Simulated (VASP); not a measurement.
Wanted: the native input for a VASP 6.6.1 run.

```yaml
Task: single point
Functional: PBE
Dispersion: D3(BJ)
Potentials_or_basis: VASP PAW PBE potentials, release 64 (Si, O)
Cutoff: 520 eV
k_mesh: 18 × 18 × 1
Occupations: gaussian, width 0.05 eV
Spin: no spin polarisation
Dipole_correction: yes
Further_INCAR_settings: ALGO = Normal; EDIFF = 1e-06; NBANDS = 15; NELMDL = -8
```

The structure of SiO2 lies in POSCAR:

```
SiO2
1.0
    2.6144843921      0.0000000000      0.0000000000
   -1.3072421960      2.2642099013      0.0000000000
    0.0000000000      0.0000000000     19.1578277132
Si O
1 2
Direct
    0.0000000000      0.0000000000      0.5000001304
    0.3333333333      0.6666666667      0.5567178401
    0.3333333333      0.6666666667      0.4432820295
```

These files were run (other wordings do the same):

INCAR

```
SYSTEM = SiO2
  PREC = Accurate
  ENCUT = 520
  EDIFF = 1E-6
  ISMEAR = 0
  SIGMA = 0.05
  LREAL = .FALSE.
  LASPH = .TRUE.
  NELM = 120
  ALGO = Normal
  ISIF = 2
  LWAVE = .FALSE.
  LCHARG = .TRUE.
  LDIPOL = .TRUE.
  IDIPOL = 3
  DIPOL = 0.5 0.5 0.500
  GGA = PE
  IVDW = 12
  LELF = .TRUE.
  LVHAR = .TRUE.
  LVACPOTAV = .TRUE.
  NBANDS = 15
  GGA_COMPAT = .FALSE.
  NELMDL = -8
```

KPOINTS

```
Automatic mesh
0
G
  18 18 1
  0 0 0
```

Potentials or basis: VASP PAW PBE potentials, release 64 (Si, O).

Command:

```bash
$ cat potpaw_PBE.64/Si/POTCAR potpaw_PBE.64/O/POTCAR > POTCAR
$ mpirun -np 1 vasp_std > vasp.out
```

Results of the run:

```json
{
  "Largest force": "0.040 eV/Å",
  "Band gap on the k mesh": "3.37 eV, indirect (least direct gap 4.01 eV)",
  "Dispersion energy per atom": "-0.135 eV"
}
```

Run time: 2 min on 1 thread of AMD EPYC 7R13, on a shared host, peak memory 0.22 GiB.
